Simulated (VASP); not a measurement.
SnO2:

```
Sn O
1.0
     4.76057    0.00000    0.00000
     0.00000    4.76057    0.00000
     0.00000    0.00000    3.07208
Sn O
2 4
Direct
  0.00000 0.00000 0.00000
  0.50000 0.50000 0.50000
  0.30375 0.30375 0.00000
  0.19625 0.80375 0.50000
  0.80375 0.19625 0.50000
  0.69625 0.69625 0.00000
```

This cell differs from its parent crystal: uniaxial z strain -4.0%.

Base run:

| Quantity | Value |
| --- | --- |
| Program | VASP 6.6.1 |
| Functional | r2SCAN |
| Potentials or basis | VASP PAW PBE potentials, release 64 (Sn_d, O) |
| Cutoff | 520 eV |
| k mesh | 6 × 6 × 8 |
| Occupations | gaussian, width 0.01 eV |
| Spin | no spin polarisation |

Its results: band gap on the k mesh 2.36 eV; pressure 12.4 GPa; largest force 0.050 eV/Å.

**Question.** The run is repeated on the same cell with these changes: functional from r2SCAN to PBE; occupations from gaussian, width 0.01 eV to fermi-dirac, width 0.02 eV. What comes out?

**Answer.** Band gap on the k mesh 1.63 eV; pressure 19.7 GPa; largest force 0.092 eV/Å.

Caveats: the structure was generated, so it needn't be the stable form of SnO2; spin-orbit coupling is left out, which moves the levels of the heavy elements; the stress differs along the axes, from 8 to 22 GPa (at least some runs); the PAW data sets were made with another functional, which shifts forces and pressure a little (at least some runs); the stress differs along the axes, from 15 to 29 GPa (at least some runs).

Wall times with 6 atoms in the input: PBE single point, 38 s; r2SCAN single point, 2.5 min. They ran on one MPI rank of Intel Xeon 6975P-C (Granite Rapids). Launch command: `mpirun -np 1 vasp_std > vasp.out`. Each time covers all that its run computed. The hosts were shared with other jobs.
